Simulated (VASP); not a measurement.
Wanted: the native input for a VASP 6.6.1 run.

```
Task                   : single point
Functional             : r2SCAN
Potentials or basis    : VASP PAW PBE potentials, release 64 (Si, V_sv)
Cutoff                 : 520 eV
k mesh                 : 6 × 6 × 4
Occupations            : fermi-dirac, width 0.1 eV
Spin                   : no spin polarisation
Dipole correction      : no
Further INCAR settings : ALGO = Normal; EDIFF = 1e-06; NBANDS = 30
```

VSi2:

```
Si V
1.0
     3.26426    0.00000    0.00000
     1.63213   -6.07781    0.00000
     0.00000    0.00000   -3.49774
Si V
4 2
Cartesian
  1.6321 -0.7826 -3.0115
  3.2643 -5.2952 -1.2627
  1.6321 -3.0817 -1.2627
  3.2643 -2.9961 -3.0116
  1.6321 -4.8327 0.4862
  3.2643 -1.2451 -1.2627
```

These files were run (other wordings do the same):

POSCAR

```
VSi2
1.0
    3.2642558267      0.0000000000      0.0000000000
    1.6321279134     -6.0778134763      0.0000000000
    0.0000000000      0.0000000000     -3.4977380850
Si V
4 2
Direct
    0.4356182811      0.1287634378      0.8609992489
    0.5643817189      0.8712365622      0.3609992489
    0.2464756147      0.5070487706      0.3610016028
    0.7535243853      0.4929512294      0.8610016028
    0.1024332902      0.7951334196     -0.1390008516
    0.8975667098      0.2048665804      0.3609991484
```

INCAR.step1

```
SYSTEM = VSi2
PREC = Accurate
ENCUT = 520
ISMEAR = -1
SIGMA = 0.1
LREAL = .FALSE.
LASPH = .TRUE.
NELM = 80
NBANDS = 30
GGA = PE
ALGO = Normal
EDIFF = 1E-4
LWAVE = .TRUE.
LCHARG = .FALSE.
```

INCAR.step2

```
SYSTEM = VSi2
PREC = Accurate
ENCUT = 520
EDIFF = 1E-6
ISMEAR = -1
SIGMA = 0.1
LREAL = .FALSE.
LASPH = .TRUE.
NELM = 80
ALGO = Normal
ISIF = 2
LWAVE = .FALSE.
LCHARG = .FALSE.
METAGGA = R2SCAN
LMIXTAU = .TRUE.
NBANDS = 30
ISTART = 1
```

KPOINTS

```
regular mesh
0
G
  6 6 4
  0 0 0
```

Potentials or basis: VASP PAW PBE potentials, release 64 (Si, V_sv).

Command:

```bash
$ cat potpaw_PBE.64/Si/POTCAR potpaw_PBE.64/V_sv/POTCAR > POTCAR
$ cp INCAR.step1 INCAR
$ mpirun -np 1 vasp_std > vasp.out
$ cp INCAR.step2 INCAR
$ mpirun -np 1 vasp_std > vasp.out
```

It gave:

```json
{
  "Pressure": "20.3 GPa",
  "Largest force": "0.017 eV/Å",
  "Band gap on the k mesh": "zero (bands 21 and 22 overlap by 1.24 eV)"
}
```

Caveat: the k points lie up to 0.45 Å⁻¹ apart, too coarse for converged energies and pressures of a metal; the PAW data sets were made with another functional, which shifts forces and pressure a little.

It took 5 min on 1 thread of Intel(R) Xeon(R) Processor (Emerald Rapids), with other jobs on the host, peak memory 0.21 GiB.
